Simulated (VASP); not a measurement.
# Al15GaN15 (a cell with a defect) in VASP: single point with PBE

Aim: the single point of Al15GaN15 (a cell with a defect) with PBE.

Program: VASP 6.6.1. These are calculated values, not measurements. Logs are shortened: lines on timing, memory, paths and dates and some standing lists are left out, and cuts for length are marked.

### 1 The cell of the first run

The cell holds a defect, 31 atoms: a = 6.260 Å, b = 6.260 Å, c = 10.035 Å, α = 90.00°, β = 90.00°, γ = 120.00°.

### 2 Single point, PBE, collinear spin

INCAR reads:

```
SYSTEM = Al15GaN15
ALGO = Normal
EDIFF = 1E-6
ENCUT = 520
GGA = PE
GGA_COMPAT = .False.
ISIF = 2
ISMEAR = -1
ISPIN = 2
LASPH = .True.
LCHARG = .True.
LELF = .True.
LORBIT = 11
LREAL = Auto
LVHAR = .True.
LWAVE = .False.
MAGMOM = 0.01 0 0 0 0 0.02 0 0 0 0.01 0 0 0 0 0 0.01 0.02 0.01 0.23 0 0.01 0.03 0.04 0 0.01 0.03 0 0.01 0.01 0 0.01
NBANDS = 92
NELM = 200
NUPDOWN = 1.0
PREC = Accurate
SIGMA = 0.01
```

KPOINTS reads:

```
k-points
0
Gamma
  1 1 1
  0 0 0
```

POSCAR reads:

```
Al15GaN15
1.0
    6.2595139300      0.0000000600      0.0000000000
   -3.1297570200      5.4208980500      0.0000000000
    0.0000000000      0.0000000000     10.0348065100
Al Ga N
15 1 15
Direct
    0.3341931587      0.1656210782      0.2328139559
    0.3329844881      0.1669835831      0.7477820317
    0.1652632116      0.3345676258      0.9938722775
    0.3322268519      0.6648051572      0.2451288919
    0.1647160020      0.8293059468      0.5034183763
    0.3339328944      0.6691217851      0.7524648325
    0.1650393125      0.8305669925      0.9960892609
    0.8349510186      0.1676179743      0.2451231120
    0.6703749918      0.3351536854      0.5035625744
    0.8306789075      0.1658273116      0.7525135629
    0.6693785154      0.3349391453      0.9960447160
    0.8338833414      0.6659649225      0.2456010485
    0.6659833556      0.8338896837      0.4983801128
    0.8328200550      0.6672261527      0.7499415153
    0.6666559374      0.8331743040      0.9997888838
    0.1815093447      0.3183966887      0.5065476843
    0.1658072928      0.3339658804      0.1861417057
    0.3340767498      0.1658496381      0.9427851938
    0.1633463743      0.3363909399      0.7079224690
    0.3367863222      0.6715938847      0.4392696556
    0.1639770877      0.8285195458      0.1873953422
    0.3369206561      0.6700410054      0.9432272551
    0.1653748518      0.8313332862      0.6941968431
    0.8281389327      0.1631168751      0.4392951668
    0.6712895856      0.3359297561      0.1873389385
    0.8297794348      0.1628908978      0.9432659205
    0.6687124105      0.3346434379      0.6943592777
    0.8325352035      0.6673453211      0.4412307298
    0.6671887178      0.8326029965      0.1930799561
    0.8319963116      0.6680555356      0.9406850038
    0.6659873741      0.8338232740      0.6900180879
```

Potentials or basis: VASP PAW PBE potentials, release 64 (Al, Ga_d, N).

Run with:

```bash
cat potpaw_PBE.64/Al/POTCAR potpaw_PBE.64/Ga_d/POTCAR potpaw_PBE.64/N/POTCAR > POTCAR
mpirun -np 1 vasp_gam > vasp.out
```

OUTCAR:

```text
SYSTEM = Al15GaN15
   EDIFF = 1E-6
   ENCUT = 520
   GGA = PE
   ISIF = 2
   ISMEAR = -1
   ISPIN = 2
   LASPH = .True.
   LORBIT = 11
   LREAL = Auto
   NELM = 200
   NUPDOWN = 1.0
   PREC = Accurate

 ion  position               nearest neighbor table
   1  0.334  0.166  0.233-  21 1.88  25 1.88  17 1.88   7 2.99  11 2.99   3 3.02   8 3.13   4 3.13
                            12 3.13  12 3.13   4 3.13   8 3.13   5 3.27   9 3.27
   2  0.333  0.167  0.748-  19 1.88  27 1.90  23 1.90  18 1.96  16 2.93   9 3.06   5 3.06   3 3.07
                            11 3.09   7 3.09  10 3.12   6 3.12  14 3.13  14 3.13   6 3.14  10 3.14
   3  0.165  0.335  0.994-  26 1.89  22 1.89  18 1.90  17 1.93   1 3.02  10 3.03   6 3.03   2 3.07
                             4 3.09   8 3.09  11 3.11   7 3.11  15 3.13  15 3.13   7 3.15  11 3.15
   4  0.332  0.665  0.245-  17 1.89  29 1.89  21 1.89  20 1.95  15 3.06   7 3.08   3 3.09   8 3.11
                            13 3.12  12 3.12   1 3.13   1 3.13  12 3.14   8 3.15   5 3.16
   5  0.165  0.829  0.503-  20 1.90  28 1.91  23 1.91  16 3.01  14 3.06   2 3.06   6 3.07   9 3.09
                            13 3.12  13 3.14  12 3.15   4 3.16   9 3.17   1 3.27
   6  0.334  0.669  0.752-  19 1.86  23 1.89  31 1.91  22 1.91   3 3.03   7 3.03  15 3.07   5 3.07
                            10 3.11  16 3.12   2 3.12  13 3.12  14 3.13  14 3.13   2 3.14  10 3.15
   7  0.165  0.831  0.996-  22 1.88  30 1.89  18 1.89  21 1.92   1 2.99   6 3.03  14 3.06  12 3.08
                             4 3.08   2 3.09  11 3.10   3 3.11  15 3.13  15 3.13   3 3.15  11 3.16
   8  0.835  0.168  0.245-  17 1.89  29 1.89  25 1.89  24 1.95  15 3.06  11 3.08   3 3.09   4 3.11
                            13 3.12  12 3.12   1 3.13   1 3.13  12 3.14   4 3.15   9 3.16
   9  0.670  0.335  0.504-  24 1.90  28 1.91  27 1.91  16 3.01   2 3.06  14 3.06  10 3.07   5 3.09
                            13 3.12  13 3.14  12 3.15   8 3.16   5 3.17   1 3.27
  10  0.831  0.166  0.753-  19 1.86  27 1.89  31 1.91  26 1.91   3 3.03  11 3.03  15 3.07   9 3.07
                             6 3.11  16 3.12   2 3.12  13 3.12  14 3.13  14 3.13   2 3.14   6 3.15
  11  0.669  0.335  0.996-  26 1.88  30 1.89  18 1.89  25 1.92   1 2.99  10 3.03  14 3.06  12 3.08
                             8 3.08   2 3.09   7 3.10   3 3.11  15 3.13  15 3.13   3 3.15   7 3.16
  12  0.834  0.666  0.246-  25 1.88  29 1.88  21 1.88  28 1.96  15 3.06  11 3.08   7 3.08  13 3.12
                             8 3.12   4 3.12   1 3.13   1 3.13   4 3.14   8 3.14   5 3.15   9 3.15
  13  0.666  0.834  0.498-  20 1.88  24 1.88  28 1.89  31 1.92  14 3.10   8 3.12   4 3.12   6 3.12
                            10 3.12  12 3.12   5 3.12   9 3.12  16 3.14  16 3.14   9 3.14   5 3.14
  14  0.833  0.667  0.750-  27 1.89  23 1.89  31 1.90  30 1.91  11 3.06   7 3.06   9 3.06   5 3.06
                            15 3.09  13 3.10  10 3.13   6 3.13   2 3.13   2 3.13   6 3.13  10 3.13
  15  0.667  0.833  1.000-  26 1.88  22 1.88  30 1.89  29 1.94   8 3.06   4 3.06  12 3.06  10 3.07
                             6 3.07  14 3.09  11 3.13   7 3.13   3 3.13   3 3.13   7 3.13  11 3.13
  16  0.182  0.318  0.507-  19 2.03  20 2.03  24 2.04   2 2.93   9 3.01   5 3.01   6 3.12  10 3.12
                            13 3.14  13 3.14
[... 258 lines left out ...]
  band No.  band energies     occupation
      1      -9.1440      1.00000
      2      -8.3636      1.00000
      3      -8.3019      1.00000
      4      -7.8944      1.00000
      5      -7.6921      1.00000
      6      -7.4581      1.00000
[... 70 lines left out ...]
     77      11.5648      0.00000
     78      11.6056      0.00000
 Fermi energy:         6.1292703811

 spin component 2

 k-point     1 :       0.0000    0.0000    0.0000
  band No.  band energies     occupation
      1      -9.1198      1.00000
      2      -8.3435      1.00000
      3      -8.2808      1.00000
      4      -7.8826      1.00000
      5      -7.6673      1.00000
      6      -7.4495      1.00000
[... 70 lines left out ...]
     77      11.6666      0.00000
     78      11.6962      0.00000
 [bands above 78 left out]

------------------------ aborting loop because EDIFF is reached ----------------------------------------

  FORCE on cell =-STRESS in cart. coord.  units (eV):
  Direction    XX          YY          ZZ          XY          YZ          ZX
  --------------------------------------------------------------------------------------
  -------------------------------------------------------------------------------------
  Total        8.3871266      9.5173508     -7.5303703      0.9718719      0.2537912     -0.4108242
  in kB       39.4641655     44.7822392    -35.4328479      4.5729740      1.1941705     -1.9330618
  external PRESSURE =      16.2711856 kB  Pullay stress =       0.0000000 kB

 VOLUME and BASIS-vectors are now :
 -----------------------------------------------------------------------------
  energy-cutoff  :      520.00
  volume of cell :      340.50
      direct lattice vectors                 reciprocal lattice vectors
     6.259513930  0.000000060  0.000000000     0.159756813  0.092235641  0.000000000
    -3.129757020  5.420898050  0.000000000    -0.000000002  0.184471279  0.000000000
     0.000000000  0.000000000 10.034806510     0.000000000  0.000000000  0.099653142

 POSITION                                       TOTAL-FORCE (eV/Angst)
 -----------------------------------------------------------------------------------
      1.57353      0.89781      2.33624        -0.003146      0.004207     -0.008863
      1.56170      0.90520      7.50385         0.000116     -0.001187      0.020096
     -0.01265      1.81366      9.97332         0.002929     -0.001316     -0.006533
     -0.00110      3.60384      2.45982         0.000199     -0.003458     -0.008943
     -1.56448      4.49558      5.05171        -0.007655     -0.018402      0.008436
     -0.00393      3.62724      7.55084         0.000840      0.005287      0.000909
[... 23 lines left out ...]
      3.11704      3.62146      9.43959         0.003857     -0.004536      0.001087
      1.55909      4.52007      6.92420        -0.002130      0.000912     -0.006981
 -----------------------------------------------------------------------------------
    total drift:                               -0.002205      0.002595      0.013675

  FREE ENERGIE OF THE ION-ELECTRON SYSTEM (eV)
  ---------------------------------------------------
  free  energy   TOTEN  =      -214.6162449990 eV

  energy  without entropy=     -214.6162449990  energy(sigma->0) =     -214.61624500

 total charge

# of ion       s       p       d       tot
------------------------------------------
    1        0.361   0.425   0.000   0.786
    2        0.336   0.439   0.000   0.775
    3        0.337   0.442   0.000   0.778
    4        0.337   0.436   0.000   0.773
    5        0.372   0.391   0.000   0.763
    6        0.342   0.450   0.000   0.792
[... 23 lines left out ...]
   30        1.197   2.688   0.000   3.885
   31        1.193   2.675   0.000   3.868
--------------------------------------------------
tot         24.036  47.233  10.072  81.341

 magnetization (x)

# of ion       s       p       d       tot
------------------------------------------
    1        0.043   0.047   0.000   0.090
    2        0.001   0.004   0.000   0.006
    3        0.000   0.002   0.000   0.003
    4       -0.000  -0.000   0.000  -0.000
    5       -0.002   0.002   0.000   0.001
    6        0.000   0.004   0.000   0.004
[... 23 lines left out ...]
   30        0.001   0.008   0.000   0.008
   31        0.002   0.007   0.000   0.009
--------------------------------------------------
tot          0.096   0.196   0.012   0.304
```

OSZICAR:

```text
N       E                     dE             d eps       ncg     rms          rms(c)
DAV:   1     0.141144389075E+04    0.14114E+04   -0.63331E+04   376   0.156E+03
DAV:   2    -0.357480472993E+02   -0.14472E+04   -0.13304E+04   472   0.419E+02
DAV:   3    -0.242646109838E+03   -0.20690E+03   -0.20069E+03   408   0.156E+02
DAV:   4    -0.254730932222E+03   -0.12085E+02   -0.11935E+02   472   0.402E+01
DAV:   5    -0.255064502246E+03   -0.33357E+00   -0.33249E+00   488   0.659E+00    0.350E+01
DAV:   6    -0.213930158878E+03    0.41134E+02   -0.16554E+02   488   0.421E+01    0.121E+01
DAV:   7    -0.214677912658E+03   -0.74775E+00   -0.11578E+01   464   0.109E+01    0.843E+00
DAV:   8    -0.214610300444E+03    0.67612E-01   -0.11425E+00   444   0.574E+00    0.278E+00
DAV:   9    -0.214619593223E+03   -0.92928E-02   -0.17104E-01   512   0.271E+00    0.121E+00
DAV:  10    -0.214612518979E+03    0.70742E-02   -0.56019E-02   476   0.111E+00    0.610E-01
DAV:  11    -0.214614966738E+03   -0.24478E-02   -0.11965E-02   488   0.374E-01    0.213E-01
DAV:  12    -0.214616023740E+03   -0.10570E-02   -0.13307E-03   412   0.201E-01    0.902E-02
DAV:  13    -0.214616182408E+03   -0.15867E-03   -0.59163E-04   456   0.818E-02    0.494E-02
DAV:  14    -0.214616229337E+03   -0.46929E-04   -0.69848E-05   480   0.428E-02    0.232E-02
DAV:  15    -0.214616245891E+03   -0.16554E-04   -0.44991E-05   440   0.257E-02    0.169E-02
DAV:  16    -0.214616244833E+03    0.10577E-05   -0.70783E-06   464   0.139E-02    0.712E-03
DAV:  17    -0.214616244999E+03   -0.16611E-06   -0.49478E-06   408   0.768E-03
   1 F= -.21461624E+03 E0= -.21461624E+03  d E =-.607958E-12  mag=     1.0000
```

It took 3 min on 1 thread of Intel Xeon 8481C, shared host; peak memory 0.56 GiB.

Results:

```
Free energy                                           : -214.6162 eV
Pressure                                              : 1.6 GPa
Largest force                                         : 0.026 eV/Å
Net moment                                            : 1.00 μB per cell
Site moments                                          : Al +0.09, +0.01, +0.00, -0.00 (each value once); Ga +0.05; N +0.01, +0.00, +0.03, +0.02, -0.00 (each value once) μB
Valence electrons inside the program's atomic spheres : Al 0.79, 0.78, 0.77, 0.76 (each value once); Ga 11.64; N 3.88, 3.87, 3.80, 3.89, 3.84 (each value once)
```

Forces in eV/Å, atoms in the order of the input:
```
Al  -0.003  0.004 -0.009
Al   0.000 -0.001  0.020
Al   0.003 -0.001 -0.007
Al   0.000 -0.003 -0.009
Al  -0.008 -0.018  0.008
Al   0.001  0.005  0.001
Al   0.003  0.008 -0.004
Al   0.003  0.001 -0.008
Al   0.019  0.018  0.002
Al  -0.004  0.000 -0.001
Al  -0.007 -0.008 -0.003
Al   0.001 -0.002 -0.010
Al   0.002  0.000  0.005
Al  -0.001 -0.001 -0.001
Al  -0.003  0.002  0.002
Ga   0.012 -0.010 -0.014
N   -0.008  0.005  0.012
N   -0.001  0.000  0.001
N    0.005  0.002  0.018
N   -0.004  0.014 -0.014
N   -0.001 -0.009  0.012
N   -0.002  0.000  0.004
N    0.002  0.002 -0.002
N   -0.013 -0.005 -0.013
N    0.009  0.004  0.015
N   -0.001  0.003  0.003
N   -0.004 -0.005 -0.007
N   -0.007  0.001 -0.007
N    0.003  0.001  0.009
N    0.004 -0.005  0.001
N   -0.002  0.001 -0.007
```

Caveat: the k points lie up to 1.16 Å⁻¹ apart, too coarse for converged energies, forces and pressures; the total moment is fixed, so each spin has its own Fermi level and the state may be an excited one.
